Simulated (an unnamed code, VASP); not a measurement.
One calculation of Ge4W, two programs

```
CELL_PARAMETERS angstrom
-2.84773 2.84773 2.84773
2.84773 -2.84773 2.84773
2.84773 2.84773 -2.84773
ATOMIC_POSITIONS crystal
Ge 0.00000 0.00000 0.50000
Ge 0.00000 0.50000 0.00000
Ge 0.50000 0.00000 0.00000
Ge 0.50000 0.50000 0.50000
W 0.00000 0.00000 0.00000
```

Change from the starting cell: species swapped into the MnGa4 type (Im-3m, No. 229).

Alike in both runs: task single point; functional PBE; k mesh 4 × 4 × 4; occupations gaussian, width 0.1 eV; no spin polarisation.

|  | VASP | unnamed code |
| --- | --- | --- |
| version | VASP 6.6.1 | unnamed code |
| potentials or method | VASP PAW PBE potentials, release 64 (Ge_d, W_sv) | scalar-relativistic, plane waves, PAW |
| plane-wave cutoff (eV) | 520 | 420 |
| valence electrons in the cell | 70 | 70 |

|  | VASP | unnamed code | unnamed code less VASP |
| --- | --- | --- | --- |
| gap on the k mesh at the Fermi level (eV) | none | none | - |
| pressure (GPa) | 14.3 | 14.2 | -0.08 |

A gap of «none» marks a metal or a gap that the smearing closes. With one functional, cell and mesh, what is left measures potentials, basis and numerics.

The k mesh is coarse, so the values compare programs but aren't converged. Spin-orbit coupling is off throughout.

Run times:

|  | VASP | unnamed code |
| --- | --- | --- |
| wall time | not given | 1.6 s |
| run on | 1 core | 1 thread |
| processor | virtual AMD Turin | Intel Xeon Platinum 8375C (Ice Lake) |
| launch command | `mpirun -np 1 vasp_std > vasp.out` | `dft run input.yaml --threads 1 --pin off --max-ram 2048MiB --backend cpu --events-out ev --progress --plain --runs-dir out` |

Each run was timed once on a host shared with other jobs, which can slow it. A run may also have computed things that aren't shown. The unnamed code was a development build.
